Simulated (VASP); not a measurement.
# Ga4AsP3 (P-4m2) in VASP: notebook, part 2 of 2

VASP 6.6.1.

## Step 4: Single point, PBE (22.18 Å³/atom)

This run uses another cell than the first one, of 22.18 Å³/atom.

Contents of INCAR:

```
SYSTEM = Ga4AsP3
PREC = Accurate
ENCUT = 520
EDIFF = 1E-6
ISMEAR = 0
SIGMA = 0.01
LREAL = .False.
LASPH = .True.
NELM = 60
ALGO = Normal
ISIF = 2
LWAVE = .False.
LCHARG = .True.
GGA = PE
LELF = .True.
LVHAR = .True.
NBANDS = 46
```

Contents of KPOINTS:

```
regular mesh
0
Gamma
  6 6 2
  0 0 0
```

Contents of POSCAR:

```
Ga4AsP3
1.0
    3.9758571796      0.0000000000      0.0000000000
    0.0000000000      3.9758571796      0.0000000000
    0.0000000000      0.0000000000     11.2258405421
P Ga As
3 4 1
Direct
    0.0000000000      0.0000000000      0.2453467231
    0.5000000000      0.5000000000      0.0000000000
    0.0000000000      0.0000000000      0.7546532769
    0.0000000000      0.5000000000      0.1225756545
    0.5000000000      0.0000000000      0.8774243455
    0.0000000000      0.5000000000      0.6320221436
    0.5000000000      0.0000000000      0.3679778564
    0.5000000000      0.5000000000      0.5000000000
```

Potentials or basis: VASP PAW PBE potentials, release 64 (P, Ga_d, As).

The run is started by

```
cat potpaw_PBE.64/P/POTCAR potpaw_PBE.64/Ga_d/POTCAR potpaw_PBE.64/As/POTCAR > POTCAR
mpirun -np 1 vasp_std > vasp.out
```

OUTCAR:

```text
SYSTEM = Ga4AsP3
   PREC = Accurate
   ENCUT = 520
   EDIFF = 1E-6
   ISMEAR = 0
   LREAL = .False.
   LASPH = .True.
   NELM = 60
   ISIF = 2
   GGA = PE

 ion  position               nearest neighbor table
   1  0.000  0.000  0.245-   7 2.42   7 2.42   4 2.42   4 2.42
   2  0.500  0.500  0.000-   4 2.42   5 2.42   5 2.42   4 2.42
   3  0.000  0.000  0.755-   6 2.42   6 2.42   5 2.42   5 2.42
   4  0.000  0.500  0.123-   2 2.42   2 2.42   1 2.42   1 2.42
   5  0.500  0.000  0.877-   2 2.42   2 2.42   3 2.42   3 2.42
   6  0.000  0.500  0.632-   3 2.42   3 2.42   8 2.48   8 2.48
   7  0.500  0.000  0.368-   1 2.42   1 2.42   8 2.48   8 2.48
   8  0.500  0.500  0.500-   6 2.48   7 2.48   7 2.48   6 2.48

  LATTYP: Found a simple tetragonal cell.
 ALAT       =     3.9758571796
 C/A-ratio  =     2.8235019607

  Lattice vectors:

 A1 = (   3.9758571796,   0.0000000000,   0.0000000000)
 A2 = (   0.0000000000,   3.9758571796,   0.0000000000)
 A3 = (   0.0000000000,   0.0000000000,  11.2258405421)

Analysis of symmetry for initial positions (statically):
=====================================================================
 Subroutine PRICEL returns:
 Original cell was already a primitive cell.

 Routine SETGRP: Setting up the symmetry group for a
 simple tetragonal supercell.

 Subroutine GETGRP returns: Found  8 space group operations
 (whereof  8 operations were pure point group operations)
 out of a pool of 16 trial point group operations.

The static configuration has the point symmetry D_2d.

Analysis of symmetry for dynamics (positions and initial velocities):
=====================================================================
 Subroutine PRICEL returns:
 Original cell was already a primitive cell.

 Routine SETGRP: Setting up the symmetry group for a
 simple tetragonal supercell.

 Subroutine GETGRP returns: Found  8 space group operations
 (whereof  8 operations were pure point group operations)
 out of a pool of 16 trial point group operations.
[... 133 lines left out ...]
   GGA     = PE    functional components
   LHFCALC =     F    Hartree Fock is set to
   AEXX    =    0.0000 exact exchange contribution
   IVDW    =     0    specifies the selected vdW correction
   LEPSILON=     F    determine dielectric tensor
   LRPA    =     F    only Hartree local field effects (RPA)
 non-spin polarized calculation
 Gauss-broadening in eV      SIGMA  =   0.01
  energy-cutoff  :      520.00
  volume of cell :      177.45
 maximum number of plane-waves:      4825
 NGX is ok and might be reduce to    30
   NGX = 15   NGY = 15   NGZ = 41

 number of electron      71.9999979 magnetization

 Free energy of the ion-electron system (eV)
  ---------------------------------------------------
  ext. energy  EPLUGINS =         0.00000000
  ---------------------------------------------------
  free energy    TOTEN  =       -35.54914100 eV

  energy without entropy =      -35.54914100  energy(sigma->0) =      -35.54914100

 E-fermi :   3.9655     XC(G=0):  -9.4845

 val. band max:        3.8820646667   @ k =   0.0000   0.0000   0.0000
 cond. band min:       4.8182443232   @ k =   0.0000   0.0000   0.0000
 fundamental gap:      0.9361796565
 Fermi energy:         3.9654668329

 k-point     1 :       0.0000    0.0000    0.0000
  band No.  band energies     occupation
      1     -10.7789      2.00000
      2     -10.7366      2.00000
      3     -10.7234      2.00000
      4     -10.6934      2.00000
      5     -10.6934      2.00000
      6     -10.6756      2.00000
[... 969 lines left out ...]
     45      11.8502      0.00000
     46      11.9935      0.00000

------------------------ aborting loop because EDIFF is reached ----------------------------------------

  FORCE on cell =-STRESS in cart. coord.  units (eV):
  Direction    XX          YY          ZZ          XY          YZ          ZX
  --------------------------------------------------------------------------------------
  -------------------------------------------------------------------------------------
  Total       -2.1476601     -2.1476601     -2.1401802      0.0000000      0.0000000      0.0000000
  in kB      -19.3907990    -19.3907990    -19.3232645      0.0000000      0.0000000      0.0000000
  external PRESSURE =     -19.3682875 kB  Pullay stress =       0.0000000 kB

 VOLUME and BASIS-vectors are now :
 -----------------------------------------------------------------------------
  energy-cutoff  :      520.00
  volume of cell :      177.45
      direct lattice vectors                 reciprocal lattice vectors
     3.975857180  0.000000000  0.000000000     0.251518089  0.000000000  0.000000000
     0.000000000  3.975857180  0.000000000     0.000000000  0.251518089  0.000000000
     0.000000000  0.000000000 11.225840542     0.000000000  0.000000000  0.089080189

 POSITION                                       TOTAL-FORCE (eV/Angst)
 -----------------------------------------------------------------------------------
      0.00000      0.00000      2.75422         0.000000     -0.000000     -0.004857
      1.98793      1.98793      0.00000         0.000000     -0.000000      0.000000
      0.00000      0.00000      8.47162         0.000000     -0.000000      0.004857
      0.00000      1.98793      1.37601        -0.000000     -0.000000     -0.001219
      1.98793      0.00000      9.84983        -0.000000     -0.000000      0.001219
      0.00000      1.98793      7.09498         0.000000     -0.000000      0.005916
      1.98793      0.00000      4.13086         0.000000     -0.000000     -0.005916
      1.98793      1.98793      5.61292         0.000000      0.000000      0.000000
 -----------------------------------------------------------------------------------
    total drift:                                0.000000      0.000000      0.000000

  FREE ENERGIE OF THE ION-ELECTRON SYSTEM (eV)
  ---------------------------------------------------
  free  energy   TOTEN  =       -35.5491410037 eV

  energy  without entropy=      -35.5491410037  energy(sigma->0) =      -35.54914100
```

OSZICAR:

```text
N       E                     dE             d eps       ncg     rms          rms(c)
DAV:   1     0.648604601245E+03    0.64860E+03   -0.32693E+04  2004   0.225E+03
DAV:   2     0.714208785776E+02   -0.57718E+03   -0.55364E+03  1936   0.618E+02
DAV:   3    -0.297715482775E+02   -0.10119E+03   -0.98329E+02  2120   0.175E+02
DAV:   4    -0.362582733903E+02   -0.64867E+01   -0.64471E+01  2328   0.439E+01
DAV:   5    -0.364508826983E+02   -0.19261E+00   -0.19238E+00  2460   0.750E+00    0.745E+00
DAV:   6    -0.356132673521E+02    0.83762E+00   -0.16866E+00  2640   0.129E+01    0.443E+00
DAV:   7    -0.355484156414E+02    0.64852E-01   -0.80319E-01  2176   0.367E+00    0.164E+00
DAV:   8    -0.355486422745E+02   -0.22663E-03   -0.14577E-01  2390   0.503E+00    0.193E-01
DAV:   9    -0.355481829715E+02    0.45930E-03   -0.19687E-02  2408   0.233E+00    0.989E-02
DAV:  10    -0.355486211370E+02   -0.43817E-03   -0.36613E-03  2450   0.838E-01    0.676E-02
DAV:  11    -0.355490491725E+02   -0.42804E-03   -0.13387E-03  2222   0.286E-01    0.245E-02
DAV:  12    -0.355491265799E+02   -0.77407E-04   -0.15411E-04  2468   0.927E-02    0.158E-02
DAV:  13    -0.355491390001E+02   -0.12420E-04   -0.53904E-05  2102   0.439E-02    0.651E-03
DAV:  14    -0.355491408479E+02   -0.18478E-05   -0.73597E-06  2180   0.188E-02    0.317E-03
DAV:  15    -0.355491410037E+02   -0.15577E-06   -0.29136E-07  1258   0.601E-03
   1 F= -.35549141E+02 E0= -.35549141E+02  d E =-.968144E-34
```

Run time: 2.7 min. Hardware: 1 thread of Intel Xeon Platinum 8488C (Sapphire Rapids), shared host; peak memory 0.33 GiB.

What came out:

| Property | Result |
| --- | --- |
| Free energy | -35.5491 eV |
| Pressure | -1.9 GPa |
| Largest force | 0.006 eV/Å |
| Band gap on the k mesh | 0.94 eV |

Forces in eV/Å, atoms in the order of the input:
```
P    0.000  0.000 -0.005
P    0.000  0.000  0.000
P    0.000  0.000  0.005
Ga   0.000  0.000 -0.001
Ga   0.000  0.000  0.001
Ga   0.000  0.000  0.006
Ga   0.000  0.000 -0.006
As   0.000  0.000  0.000
```

Levels at points of the mesh, in eV from the valence-band top:
```
           k point  band 33  band 34  band 35  band 36  band 37  band 38  band 39  band 40
(0.00, 0.00, 0.00)    -1.44    -0.04     0.00     0.00     0.94     1.67     1.69     2.03
(0.50, 0.00, 0.00)    -1.23    -1.08    -1.05    -0.65     1.25     1.28     2.76     2.97
(0.50, 0.50, 0.00)    -2.56    -2.49    -2.49    -2.42     1.57     1.79     1.79     1.83
(0.00, 0.00, 0.50)    -0.75    -0.75    -0.45    -0.45     1.55     1.64     2.33     2.38
(0.50, 0.00, 0.50)    -1.27    -1.27    -1.25    -0.66     2.19     2.22     2.24     2.39
(0.50, 0.50, 0.50)    -2.88    -2.88    -2.84    -2.72     2.54     2.73     2.77     2.82
```

A k mesh can miss the band edges.

## Step 5: The runs side by side

| cell | gap on the mesh (eV) | pressure (GPa) | largest force (eV/Å) |
| --- | --- | --- | --- |
| a = 3.897, b = 3.897, c = 11.003 Å, 8 atoms | 1.40 | 2.4 | 0.03 |
| a = 3.937, b = 3.937, c = 11.116 Å, 8 atoms | 1.17 | 0.0 | 0.02 |
| a = 3.976, b = 3.976, c = 11.226 Å, 8 atoms | 0.94 | -1.9 | 0.01 |

Alike in all rows: task single point; level PBE; potentials or basis VASP PAW PBE potentials, release 64 (P, Ga_d, As); no spin polarisation; k mesh 6 × 6 × 2; cutoff (eV) 520; smearing gaussian 0.01 eV.

Absolute energies hang on the potentials; compare differences alone.
